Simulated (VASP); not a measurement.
A run of VASP 6.6.1 is set up as follows.

INCAR

```
ALGO = Normal
EDIFF = 1E-7
ENCUT = 520
ISIF = 2
ISMEAR = 0
LASPH = True
LCHARG = False
LREAL = False
LWAVE = False
NBANDS = 84
NELM = 80
PREC = Accurate
SIGMA = 0.05
```

The input KPOINTS:

```
k-points
0
Gamma
  4 3 3
```

Contents of POSCAR:

```
Zn12H
1.0
    5.3200000000      0.0000000000      0.0000000000
   -3.9900000000      6.9108830000      0.0000000000
    0.0000000000      0.0000000000      4.9369600000
Zn H
12 1
Direct
   -0.0172085436      0.0162106637      0.0257848960
    0.1580578942      0.2241017537      0.5296516480
   -0.0110648564      0.3487989885      0.0054229728
    0.1657566781      0.5629693051      0.5360734136
   -0.0231001315      0.6737126066     -0.0114068172
    0.1281240631      0.8746844651      0.4494630299
    0.4849712828      0.0130785024      0.0157833971
    0.6824247664      0.2516277587      0.4635889292
    0.4822327792      0.3474304224      0.0080677178
    0.6476054597      0.5520837207      0.5125619815
    0.4820348011      0.6784143213      0.0421370641
    0.6745801428      0.8834128721      0.5576611923
    0.4792186310      0.0151005306      0.6192347112
```

Potentials or basis: VASP PAW LDA potentials, release 64 (Zn, H).

The run is started by

```bash
$ cat potpaw_LDA.64/Zn/POTCAR potpaw_LDA.64/H/POTCAR > POTCAR
$ mpirun -np 1 vasp_std > vasp.out
```

Question: Estimate the band gap on the k mesh.

Answer: Zero (an odd number of electrons rules out a gap without spin polarisation).

Question: What does it give for the largest force?

Answer: 0.026 eV/Å.

Question: What does it give for the pressure?

Answer: -5.3 GPa.

Forces in eV/Å, atoms in the order of the input:
```
Zn   0.003  0.018  0.001
Zn  -0.002  0.002  0.002
Zn   0.009 -0.016 -0.003
Zn  -0.005  0.005 -0.002
Zn   0.001  0.004 -0.002
Zn  -0.005 -0.008  0.009
Zn   0.000  0.006  0.025
Zn   0.003 -0.006  0.014
Zn   0.001 -0.015 -0.011
Zn   0.000  0.006  0.006
Zn  -0.005 -0.001 -0.007
Zn   0.010 -0.007 -0.014
H   -0.010  0.010 -0.018
```

Caveat: the k points lie up to 0.42 Å⁻¹ apart, too coarse for converged energies and pressures of a metal.

Cost: the LDA single point behind this (13 atoms in its input) took 2.9 min of wall time on one MPI rank of Intel Xeon 6975P-C (Granite Rapids). The host was shared with other jobs.
